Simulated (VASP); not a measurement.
# HC18N in VASP: further runs, part 2 of 2

VASP 6.6.1.

## Step 3: Single point, r2SCAN+D3(BJ)

POSCAR

```
HC18N
1.0
    7.3980000000      0.0000000000      0.0000000000
   -3.6990000000      6.4068560000      0.0000000000
    0.0000000000      0.0000000000     12.0000000000
C N H
18 1 1
Direct
   -0.0017575615     -0.0004559178      0.0705302500
    0.2182485946      0.1136688572      0.0699040833
    0.0017856884      0.3320769189      0.0778918333
    0.2216909736      0.4424449371      0.0747328333
    0.0009410407      0.6641553985      0.0741120000
    0.2213506177      0.7717342172      0.0834728333
    0.3228311405     -0.0020768377      0.1031255833
    0.5617881720      0.1162916725      0.1151049167
    0.3318277006      0.3303058474      0.0726080000
    0.5592615529      0.4431867986      0.0764505000
    0.3323888365      0.6657803765      0.0821800833
    0.5588775787      0.7789419647      0.0849854167
    0.6685390773     -0.0045047056      0.0942905833
    0.8886360241      0.1088808614      0.0795743333
    0.6714030261      0.3385927513      0.0828281667
    0.8911965461      0.4447477827      0.0767832500
    0.6697035418      0.6662711008      0.0756455833
    0.8893181530      0.7758866439      0.0735956667
    0.4236676533      0.0873915381      0.2055910000
    0.3870761499      0.0312434055      0.2827037500
```

INCAR.step1

```
PREC = Accurate
ENCUT = 520
ISMEAR = 0
SIGMA = 0.05
LREAL = Auto
LASPH = T
NELM = 100
NBANDS = 55
GGA = PE
ALGO = Normal
EDIFF = 1E-4
LWAVE = T
LCHARG = F
```

INCAR.step2

```
PREC = Accurate
ENCUT = 520
EDIFF = 1E-6
ISMEAR = 0
SIGMA = 0.05
LREAL = Auto
LASPH = T
NELM = 100
ALGO = Normal
ISIF = 2
LWAVE = F
LCHARG = F
METAGGA = R2SCAN
LMIXTAU = T
IVDW = 12
VDW_S6 = 1.0
VDW_S8 = 0.78981345
VDW_A1 = 0.49484001
VDW_A2 = 5.73083694
NBANDS = 55
ISTART = 1
```

KPOINTS

```
Automatic mesh
0
Gamma
  2 2 1
```

Potentials or basis: VASP PAW PBE potentials, release 64 (C, N, H).

Launch:

```bash
> cat potpaw_PBE.64/C/POTCAR potpaw_PBE.64/N/POTCAR potpaw_PBE.64/H/POTCAR > POTCAR
> cp INCAR.step1 INCAR
> mpirun -np 1 vasp_std > vasp.out
> cp INCAR.step2 INCAR
> mpirun -np 1 vasp_std > vasp.out
```

OUTCAR:

```text
PREC = Accurate
   ENCUT = 520
   EDIFF = 1E-6
   ISMEAR = 0
   LREAL = Auto
   LASPH = T
   NELM = 100
   ISIF = 2
   METAGGA = R2SCAN
   IVDW = 12
   ISTART = 1
 IVDW          = 12

 ion  position               nearest neighbor table
   1  0.998  1.000  0.071-  14 1.41   2 1.41  18 1.43
   2  0.218  0.114  0.070-   9 1.39   1 1.41   7 1.47
   3  0.002  0.332  0.078-   4 1.41  14 1.43  16 1.43
   4  0.222  0.442  0.075-   3 1.41   9 1.42  11 1.43
   5  0.001  0.664  0.074-  16 1.41   6 1.42  18 1.43
   6  0.221  0.772  0.083-  11 1.39   5 1.42   7 1.47
   7  0.323  0.998  0.103-  19 1.42   2 1.47   6 1.47   8 1.54
   8  0.562  0.116  0.115-  19 1.43  15 1.48  13 1.48   7 1.54
   9  0.332  0.330  0.073-   2 1.39   4 1.42  10 1.46
  10  0.559  0.443  0.076-  15 1.39  17 1.43   9 1.46
  11  0.332  0.666  0.082-   6 1.39   4 1.43  12 1.45
  12  0.559  0.779  0.085-  13 1.39  17 1.44  11 1.45
  13  0.669  0.995  0.094-  12 1.39  14 1.42   8 1.48
  14  0.889  0.109  0.080-   1 1.41  13 1.42   3 1.43
  15  0.671  0.339  0.083-  10 1.39  16 1.41   8 1.48
  16  0.891  0.445  0.077-   5 1.41  15 1.41   3 1.43
  17  0.670  0.666  0.076-  18 1.41  10 1.43  12 1.44
  18  0.889  0.776  0.074-  17 1.41   5 1.43   1 1.43
  19  0.424  0.087  0.206-  20 0.99   7 1.42   8 1.43
  20  0.387  0.031  0.283-  19 0.99

  LATTYP: Found a hexagonal cell.
 ALAT       =     7.3980000000
 C/A-ratio  =     1.6220600162

  Lattice vectors:

 A1 = (   7.3980000000,   0.0000000000,   0.0000000000)
 A2 = (  -3.6990000000,   6.4068560000,   0.0000000000)
 A3 = (   0.0000000000,   0.0000000000,  12.0000000000)

Analysis of symmetry for initial positions (statically):
=====================================================================
 Subroutine PRICEL returns:
 Original cell was already a primitive cell.

 Routine SETGRP: Setting up the symmetry group for a
 hexagonal supercell.

 Subroutine GETGRP returns: Found  1 space group operations
 (whereof  1 operations were pure point group operations)
 out of a pool of 24 trial point group operations.

The static configuration has the point symmetry C_1 .

Analysis of symmetry for dynamics (positions and initial velocities):
=====================================================================
 Subroutine PRICEL returns:
 Original cell was already a primitive cell.

 Routine SETGRP: Setting up the symmetry group for a
 hexagonal supercell.

 Subroutine GETGRP returns: Found  1 space group operations
 (whereof  1 operations were pure point group operations)
 out of a pool of 24 trial point group operations.

The dynamic configuration has the point symmetry C_1 .

 Subroutine INISYM returns: Found  1 space group operations
 (whereof  1 operations are pure point group operations),
 and found     1 'primitive' translations

----------------------------------------------------------------------------------------

                                     Primitive cell

  volume of cell :     568.7750

  direct lattice vectors                    reciprocal lattice vectors
     7.398000000  0.000000000  0.000000000     0.135171668  0.078041398  0.000000000
[... 76 lines left out ...]

 Following reciprocal coordinates:
            Coordinates               Weight
  0.000000  0.000000  0.000000      1.000000
  0.500000  0.000000  0.000000      1.000000
  0.000000  0.500000  0.000000      1.000000
  0.500000  0.500000  0.000000      1.000000
   k-points           NKPTS =      4   k-points in BZ     NKDIM =      4   number of bands    NBANDS=     55
   number of dos      NEDOS =    301   number of ions     NIONS =     20
   total plane-waves  NPLWV = 282240
   dimension x,y,z NGX =    56 NGY =   56 NGZ =   90
   dimension x,y,z NGXF=   112 NGYF=  112 NGZF=  180
   ions per type =              18   1   1
   NGX,Y,Z   is equivalent  to a cutoff of  12.58, 12.58, 12.47 a.u.
   NGXF,Y,Z  is equivalent  to a cutoff of  25.17, 25.17, 24.94 a.u.
 SYSTEM =  unknown system
   PREC   = accura    normal or accurate (medium, high low for compatibility)
[... 18 lines left out ...]
   PSTRESS=    0.0 pullay stress
   NELECT =      78.0000    total number of electrons
   NUPDOWN=      -1.0000    fix difference up-down
   EMIN   =  10.00;   EMAX   =-10.00  energy-range for DOS
   EFERMI =   0.00;   METHOD = LEGACY
   ISMEAR =     0;   SIGMA  =   0.05  broadening in eV -4-tet -1-fermi 0-gaus
   EFERMI_NEDOS =   21; number of points for ismear=-14 and -15
   IALGO  =     38    algorithm
   IMIX   =      4    mixing-type and parameters
     AMIX     =   0.40;   BMIX     =  1.00
     AMIX_MAG =   1.60;   BMIX_MAG =  1.00
  volume/ion in A,a.u.               =      28.44       191.91
  Fermi-wavevector in a.u.,A,eV,Ry     =   0.844228  1.595359  9.697146  0.712720
  Thomas-Fermi vector in A             =   1.959222
   LORBIT       =      0    0 simple, 1 ext, 2 COOP (PROOUT), +10 PAW based schemes
   METAGGA = R2SCAN    functional components
   LHFCALC =     F    Hartree Fock is set to
   AEXX    =    0.0000 exact exchange contribution
   IVDW    =    12    specifies the selected vdW correction
   LEPSILON=     F    determine dielectric tensor
   LRPA    =     F    only Hartree local field effects (RPA)
 non-spin polarized calculation
 Gauss-broadening in eV      SIGMA  =   0.05
  energy-cutoff  :      520.00
  volume of cell :      568.78
 maximum number of plane-waves:     15363
 NGX is ok and might be reduce to    56

 number of electron      77.9999999 magnetization

 Free energy of the ion-electron system (eV)
  ---------------------------------------------------
  ext. energy  EPLUGINS =         0.00000000
  ---------------------------------------------------
  free energy    TOTEN  =      -187.50947037 eV

  energy without entropy =     -187.50945236  energy(sigma->0) =     -187.50946137

 E-fermi :  -1.4262     XC(G=0):  -3.8385

 val. band max:       -1.5552660242   @ k =   0.0000   0.0000   0.0000
 cond. band min:      -1.2971271609   @ k =   0.0000   0.0000   0.0000
 fundamental gap:      0.2581388633
 Fermi energy:        -1.4261965963

 k-point     1 :       0.0000    0.0000    0.0000
  band No.  band energies     occupation
      1     -24.0916      2.00000
      2     -21.7161      2.00000
      3     -19.6753      2.00000
      4     -19.6090      2.00000
      5     -19.5214      2.00000
      6     -19.4848      2.00000
[... 205 lines left out ...]
     50       4.4848      0.00000
     51       4.4987      0.00000
 [bands above 51 left out]

------------------------ aborting loop because EDIFF is reached ----------------------------------------

 Edisp (eV)   -0.66627

 E8    (eV) :    -0.1484

  FORCE on cell =-STRESS in cart. coord.  units (eV):
  Direction    XX          YY          ZZ          XY          YZ          ZX
  --------------------------------------------------------------------------------------
  -------------------------------------------------------------------------------------
  Total       1.52921     0.22704     1.00486     1.81557    -1.96344     2.56692
  in kB       4.30761     0.63956     2.83059     5.11426    -5.53081     7.23073
  external pressure =        2.59 kB  Pullay stress =        0.00 kB

 VOLUME and BASIS-vectors are now :
 -----------------------------------------------------------------------------
  energy-cutoff  :      520.00
  volume of cell :      568.78
      direct lattice vectors                 reciprocal lattice vectors
     7.398000000  0.000000000  0.000000000     0.135171668  0.078041398  0.000000000
    -3.699000000  6.406856000  0.000000000     0.000000000  0.156082796  0.000000000
     0.000000000  0.000000000 12.000000000     0.000000000  0.000000000  0.083333333

 POSITION                                       TOTAL-FORCE (eV/Angst)
 -----------------------------------------------------------------------------------
      3.68768      6.40394      0.84636        -0.073459      0.018872     -0.029233
      1.19414      0.72826      0.83885        -0.102111      0.029638     -0.108597
     -1.21514      2.12757      0.93470        -0.060367      0.037871     -0.015016
      0.00347      2.83468      0.89679        -0.055701      0.029869     -0.011637
     -2.44975      4.25515      0.88934        -0.092861      0.050819      0.011256
     -1.21709      4.94439      1.00167        -0.069749      0.065492      0.057836
[... 12 lines left out ...]
      2.81103      0.55991      2.46709         0.237069      0.298155      0.331211
      2.74802      0.20017      3.39245         0.905059     -1.000763      0.327945
 -----------------------------------------------------------------------------------
    total drift:                               -0.006177      0.017961     -0.010577

  FREE ENERGIE OF THE ION-ELECTRON SYSTEM (eV)
  ---------------------------------------------------
  free  energy   TOTEN  =      -188.1757368102 eV

  energy  without entropy=     -188.1757188043  energy(sigma->0) =     -188.17572781
```

Run time: 8.1 min. Hardware: 1 thread of AMD EPYC 9R45 (Zen 5), shared host; peak memory 0.68 GiB.

Results:

| Property | Result |
| --- | --- |
| Free energy | -188.1757 eV |
| Largest force | 1.389 eV/Å |
| Band gap on the k mesh | 0.26 eV |
| Dispersion energy per atom | -0.033 eV |

Forces on the atoms (eV/Å):
```
C   -0.073  0.019 -0.029
C   -0.102  0.030 -0.109
C   -0.060  0.038 -0.015
C   -0.056  0.030 -0.012
C   -0.093  0.051  0.011
C   -0.070  0.065  0.058
C   -0.210 -0.066 -0.194
C    0.103  0.101 -0.116
C   -0.073  0.084 -0.040
C   -0.080  0.045 -0.038
C   -0.047  0.038  0.041
C   -0.063  0.010  0.013
C   -0.040  0.047 -0.012
C   -0.072  0.034 -0.027
C   -0.028  0.083 -0.094
C   -0.073  0.044 -0.048
C   -0.067  0.010 -0.034
C   -0.037  0.041 -0.016
N    0.237  0.298  0.331
H    0.905 -1.001  0.328
```

Levels at points of the mesh, in eV from the valence-band top:
```tsv
k point	band 35	band 36	band 37	band 38	band 39	band 40	band 41	band 42	band 43	band 44
(0.00, 0.00, 0.00)	-3.30	-3.19	-1.94	-1.02	0.00	0.26	1.42	3.46	3.66	4.69
(0.50, 0.00, 0.00)	-2.80	-2.70	-2.55	-1.67	-0.97	0.75	2.35	2.76	3.14	3.97
(0.00, 0.50, 0.00)	-2.88	-2.68	-2.47	-1.80	-1.57	1.58	2.32	2.76	2.77	4.17
(0.50, 0.50, 0.00)	-2.88	-2.66	-2.47	-1.89	-1.51	1.59	2.31	2.74	2.79	4.19
```

Caveat: the k points lie up to 0.49 Å⁻¹ apart; there is no dipole correction, which matters where the two faces differ; the PAW data sets were made with another functional, which shifts forces and pressure a little.

## Step 4: Single point, r2SCAN+D3(BJ)

POSCAR

```
HC18N
1.0
    7.3980000000      0.0000000000      0.0000000000
   -3.6990000000      6.4068560000      0.0000000000
    0.0000000000      0.0000000000     12.0000000000
C N H
18 1 1
Direct
   -0.0005956291     -0.0025727127      0.0749048333
    0.2199190635      0.1102871674      0.0776408333
    0.0016711045      0.3300253666      0.0782578333
    0.2218020622      0.4398687906      0.0761168333
   -0.0003813675      0.6599033910      0.0734533333
    0.2194290509      0.7658667527      0.0764548333
    0.3221994820     -0.0112006575      0.1013260833
    0.5557350539      0.1095298536      0.1124774167
    0.3325795337      0.3277846420      0.0787922500
    0.5593281914      0.4418348095      0.0808710833
    0.3321053994      0.6624138267      0.0778082500
    0.5592960412      0.7776410146      0.0814846667
    0.6681069987     -0.0057760000      0.0892700000
    0.8891795249      0.1070159841      0.0795598333
    0.6678838397      0.3339628673      0.0875291667
    0.8892573494      0.4405936391      0.0782387500
    0.6704598268      0.6652581235      0.0773020833
    0.8898771104      0.7742192114      0.0757940000
    0.4012204266      0.0285078984      0.2176385000
    0.3522425845      0.1321899540      0.2414678333
```

INCAR.step1

```
ALGO     = Normal         # electronic algorithm
EDIFF    = 1E-4           # SCF threshold, eV
ENCUT    = 520            # plane-wave cutoff, eV
GGA      = PE             # functional
ISMEAR   = 0              # smearing method
LASPH    = T              # aspherical terms in the spheres
LCHARG   = F              # write CHGCAR
LREAL    = Auto         
LWAVE    = T              # write WAVECAR
NBANDS   = 55             # bands
NELM     = 60             # most SCF steps
PREC     = Accurate       # precision mode
SIGMA    = 0.05           # smearing width, eV
```

INCAR.step2

```
ALGO     = Normal         # electronic algorithm
EDIFF    = 1E-6           # SCF threshold, eV
ENCUT    = 520            # plane-wave cutoff, eV
ISIF     = 2              # what is computed and relaxed
ISMEAR   = 0              # smearing method
ISTART   = 1            
IVDW     = 12             # dispersion correction
LASPH    = T              # aspherical terms in the spheres
LCHARG   = F              # write CHGCAR
LMIXTAU  = T            
LREAL    = Auto         
LWAVE    = F              # write WAVECAR
METAGGA  = R2SCAN         # meta-GGA
NBANDS   = 55             # bands
NELM     = 60             # most SCF steps
PREC     = Accurate       # precision mode
SIGMA    = 0.05           # smearing width, eV
VDW_A1   = 0.49484001   
VDW_A2   = 5.73083694   
VDW_S6   = 1.0          
VDW_S8   = 0.78981345
```

KPOINTS

```
k-points
0
Gamma
  2 2 1
```

Launch:

```bash
> cat potpaw_PBE.64/C/POTCAR potpaw_PBE.64/N/POTCAR potpaw_PBE.64/H/POTCAR > POTCAR
> cp INCAR.step1 INCAR
> mpirun -np 1 vasp_std > vasp.out
> cp INCAR.step2 INCAR
> mpirun -np 1 vasp_std > vasp.out
```

Run time: 9.4 min. Hardware: 1 thread of AMD EPYC 9R45 (Zen 5), shared host; peak memory 0.68 GiB.

Results (log left out):

| Property | Result |
| --- | --- |
| Free energy | -188.6829 eV |
| Largest force | 1.275 eV/Å |
| Band gap on the k mesh | 0.29 eV |
| Dispersion energy per atom | -0.033 eV |

Forces in eV/Å, atoms in the order of the input:
```
C   -0.168 -0.045 -0.127
C   -0.160  0.029 -0.295
C   -0.076 -0.031  0.043
C   -0.090 -0.086 -0.023
C   -0.196 -0.041 -0.047
C   -0.053 -0.026 -0.148
C    0.158  0.009 -0.205
C   -0.450 -0.103  0.444
C   -0.086 -0.060 -0.088
C   -0.112  0.035 -0.007
C   -0.033 -0.005  0.050
C   -0.072 -0.055  0.092
C   -0.248 -0.022  0.448
C   -0.132 -0.037  0.062
C   -0.073 -0.119  0.213
C   -0.111 -0.083  0.022
C   -0.126 -0.083 -0.103
C   -0.022 -0.042 -0.033
N    0.819  0.490 -0.486
H    1.230  0.274  0.190
```

Levels at points of the mesh, in eV from the valence-band top:
```tsv
k point	band 35	band 36	band 37	band 38	band 39	band 40	band 41	band 42	band 43	band 44
(0.00, 0.00, 0.00)	-3.21	-3.10	-2.78	-0.94	0.00	0.29	1.40	3.43	3.85	5.01
(0.50, 0.00, 0.00)	-2.82	-2.72	-2.54	-2.26	-0.84	0.73	2.34	2.78	3.13	3.82
(0.00, 0.50, 0.00)	-2.94	-2.67	-2.44	-2.29	-1.38	1.50	2.29	2.77	2.82	3.97
(0.50, 0.50, 0.00)	-2.88	-2.65	-2.48	-2.19	-1.42	1.50	2.25	2.80	2.82	3.96
```

Caveat: the k points lie up to 0.49 Å⁻¹ apart; there is no dipole correction, which matters where the two faces differ; the PAW data sets were made with another functional, which shifts forces and pressure a little.

## Step 5: Single point, r2SCAN+D3(BJ)

POSCAR

```
HC18N
1.0
    7.3980000000      0.0000000000      0.0000000000
   -3.6990000000      6.4068560000      0.0000000000
    0.0000000000      0.0000000000     12.0000000000
C N H
18 1 1
Direct
    0.0068625375      0.0013682218      0.0780382500
    0.2309701690      0.1158243607      0.0822869167
    0.0072632518      0.3344570254      0.0747935833
    0.2292006620      0.4460360901      0.0740385833
    0.0076270246      0.6657382342      0.0764549167
    0.2268475600      0.7739808730      0.0823901667
    0.3429770346      0.0017234662      0.1076861667
    0.5678983849      0.1155780620      0.0822590000
    0.3412334590      0.3345893836      0.0759851667
    0.5633155447      0.4455929710      0.0755518333
    0.3379937018      0.6656205477      0.0763603333
    0.5637599688      0.7802766287      0.0773770833
    0.6749470180      0.0027685966      0.0787085000
    0.8966121869      0.1122530302      0.0765492500
    0.6730263833      0.3322901280      0.0774864167
    0.8971400003      0.4457106575      0.0749976667
    0.6733491848      0.6680719841      0.0759510833
    0.8967436993      0.7802708536      0.0766455833
    0.3284632019      0.0050583313      0.2377427500
    0.2176260908      0.0429358799      0.2553630000
```

INCAR.step1

```
  PREC = Accurate
  ENCUT = 520
  ISMEAR = 0
  SIGMA = 0.05
  LREAL = Auto
  LASPH = T
  NELM = 60
  NBANDS = 55
  GGA = PE
  ALGO = Normal
  EDIFF = 1E-4
  LWAVE = T
  LCHARG = F
```

INCAR.step2

```
  PREC = Accurate
  ENCUT = 520
  EDIFF = 1E-7
  ISMEAR = 0
  SIGMA = 0.05
  LREAL = Auto
  LASPH = T
  NELM = 60
  ALGO = Normal
  ISIF = 2
  LWAVE = F
  LCHARG = T
  METAGGA = R2SCAN
  LMIXTAU = T
  IVDW = 12
  VDW_S6 = 1.0
  VDW_S8 = 0.78981345
  VDW_A1 = 0.49484001
  VDW_A2 = 5.73083694
  LELF = T
  LVHAR = T
  NBANDS = 55
  ISTART = 1
```

KPOINTS

```
Automatic mesh
0
Gamma
  2 2 1
```

Launch:

```bash
> cat potpaw_PBE.64/C/POTCAR potpaw_PBE.64/N/POTCAR potpaw_PBE.64/H/POTCAR > POTCAR
> cp INCAR.step1 INCAR
> mpirun -np 1 vasp_std > vasp.out
> cp INCAR.step2 INCAR
> mpirun -np 1 vasp_std > vasp.out
```

Wall time 9.9 min (1 thread of AMD EPYC 9R45 (Zen 5), shared host); peak memory 0.69 GiB.

It converged, with:

```yaml
Free_energy: -187.6539 eV
Largest_force: 1.302 eV/Å
Band_gap_on_the_k_mesh: 0.09 eV (least direct gap 0.28 eV)
Dispersion_energy_per_atom: -0.034 eV
```

Forces on the atoms (eV/Å):
```
C    0.180 -0.105 -0.020
C    0.015 -0.239  0.025
C    0.079 -0.023  0.146
C   -0.080 -0.076 -0.012
C   -0.393  0.102  0.061
C    0.075  0.498  0.121
C   -0.763 -0.305  0.235
C   -0.267 -0.032  0.234
C    0.043  0.041  0.011
C   -0.160 -0.092  0.138
C    0.325  0.147  0.120
C   -0.269 -0.095  0.077
C    0.475 -0.392 -0.073
C   -0.118  0.212 -0.048
C    0.148  0.521 -0.188
C    0.059 -0.069 -0.088
C    0.326  0.223 -0.074
C    0.011 -0.205  0.036
N    0.890 -0.075 -0.947
H   -0.576 -0.035  0.246
```

Levels at points of the mesh, in eV from the valence-band top:
```csv
k point,band 35,band 36,band 37,band 38,band 39,band 40,band 41,band 42,band 43,band 44
"(0.00, 0.00, 0.00)",-3.17,-2.77,-1.40,-0.51,0.00,0.28,0.51,2.40,4.03,5.19
"(0.50, 0.00, 0.00)",-2.76,-2.75,-2.54,-1.92,-0.22,0.20,2.25,2.72,2.84,3.02
"(0.00, 0.50, 0.00)",-2.81,-2.73,-2.48,-1.93,-0.29,0.22,2.20,2.71,2.89,2.95
"(0.50, 0.50, 0.00)",-2.77,-2.73,-2.58,-1.72,-0.21,0.09,2.20,2.75,2.81,3.09
```

Caveat: the k points lie up to 0.49 Å⁻¹ apart; there is no dipole correction, which matters where the two faces differ; the PAW data sets were made with another functional, which shifts forces and pressure a little.

## Step 6: Summary

```csv
cell,gap on the mesh (eV),largest force (eV/Å)
"as given, atomic positions A",0.37,0.23
"as given, atomic positions B",0.26,1.39
"as given, atomic positions C",0.29,1.27
"as given, atomic positions D",0.09,1.30
```

Alike in all rows: task single point; level r2SCAN+D3(BJ); potentials or basis VASP PAW PBE potentials, release 64 (C, N, H); no spin polarisation; k mesh 2 × 2 × 1; cutoff (eV) 520; smearing gaussian 0.05 eV.

Caveats: all runs use coarse meshes; there is no dipole correction, which matters where the two faces differ; the PAW data sets were made with another functional, which shifts forces and pressure a little.

Total energies depend on the potentials used, so only differences within one code and one set of settings carry meaning.
